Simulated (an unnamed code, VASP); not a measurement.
Two plane-wave programs on HfTe5Mo

```
Hf Te Mo
1.0
     0.00000    4.84173    4.84173
     4.84173    0.00000    4.84173
     4.84173    4.84173    0.00000
Hf Te Mo
1 5 1
Direct
  0.50000 0.50000 0.50000
  0.64845 0.64845 0.64845
  0.64845 0.64845 0.05465
  0.64845 0.05465 0.64845
  0.05465 0.64845 0.64845
  0.25000 0.25000 0.25000
  0.00000 0.00000 0.00000
```

Alike in both runs: task relaxation of cell and atoms; functional PBE; k mesh 3 × 3 × 3; occupations gaussian, width 0.2 eV; no spin polarisation.

|  | VASP | unnamed code |
| --- | --- | --- |
| version | VASP 6.6.1 | unnamed code |
| potentials or method | VASP PAW PBE potentials, release 64 (Hf_pv, Te, Mo_sv) | scalar-relativistic, plane waves, PAW |
| plane-wave cutoff (eV) | 500 | 420 |
| valence electrons in the cell | 54 | 120 |

The unnamed code gave:

| Quantity | Value |
| --- | --- |
| gap on the k mesh at the Fermi level, each at its own relaxed structure (eV) | none |
| relaxed volume (Å³/atom) | 41.68 |
| relaxed length of the cell vector where the two differ most in proportion (Å) | 7.445 |

Q: Estimate VASP's values.

A: gap on the k mesh at the Fermi level, each at its own relaxed structure (eV): none; relaxed volume (Å³/atom): 41.72; relaxed length of the cell vector where the two differ most in proportion (Å): 7.447.

A gap of «none» marks a metal or a gap that the smearing closes. VASP's potentials hold 54 valence electrons a cell and the unnamed code's 120, so a difference there can come from the potentials and not from the codes.

The k mesh is coarse, so the values compare programs but aren't converged. Neither program's run includes spin-orbit coupling. Noted on VASP's run: the volume moved by over 15 %.

Cost of the runs:

|  | VASP | unnamed code |
| --- | --- | --- |
| wall time | not given | 49 s |
| run on | 1 core | 1 thread |
| processor | AMD EPYC 7R43 (Zen 3) | Intel Xeon Platinum 8259CL (Skylake/Cascade Lake) |
| launch command | `mpirun -np 1 vasp_std > vasp.out` | `dft run input.yaml --threads 1 --pin off --max-ram 2560MiB --backend cpu --events-out ev --progress --plain --runs-dir out` |

Each time is that of a single run on a host shared with other jobs, which can slow it. The unnamed code's time covers its whole relaxation, of 6 steps. The unnamed code was a development build. These times show the scale of the cost.
